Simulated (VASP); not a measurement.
Runs of VASP 6.6.1 on SrIr2. The structure is that of space group Fd-3m (No. 227), or close to it. The cells are those of the table. 

```tsv
cell	gap on the mesh (eV)	pressure (GPa)
a = 5.534 Å, angles 60.0°, 6 atoms	none	-12.8
a = 5.352 Å, angles 60.0°, 6 atoms	none	2.0
a = 5.620 Å, angles 60.0°, 6 atoms	none	(c)
a = 5.305 Å, angles 60.0°, 6 atoms	none	(b)
a = 5.490 Å, angles 60.0°, 6 atoms	none	-9.9
a = 5.445 Å, angles 60.0°, 6 atoms	none	-6.5
a = 5.578 Å, angles 60.0°, 6 atoms	none	-15.3
a = 5.257 Å, angles 60.0°, 6 atoms	none	(a)
```

Alike in all rows: task single point; level LDA; potentials or basis VASP PAW LDA potentials, release 64 (Sr_sv, Ir); no spin polarisation; k mesh 6 × 6 × 6; cutoff (eV) 500; smearing fermi-dirac 0.01 eV.

**Question.** Estimate the missing entries.

**Answer.** (a) 13.6; (b) 7.4; (c) -17.4.

Caveats: spin-orbit coupling is left out, which moves the levels of the heavy elements; the cell stands under tension (at least some runs); the cell stands under pressure (at least some runs).

A k mesh can miss the band edges, and the runs leave out spin-orbit coupling on Ir, Sr.

A gap of «none» marks levels without a gap at the run's occupations.

Time and hardware: 8 timed runs behind this (LDA single point; inputs of 6 atoms) took 40 s to 1.8 min of wall time each (median 63 s), on one MPI rank of various Intel Xeon processors. Launch command: `mpirun -np 1 vasp_std > vasp.out`. The hosts were shared with other jobs.
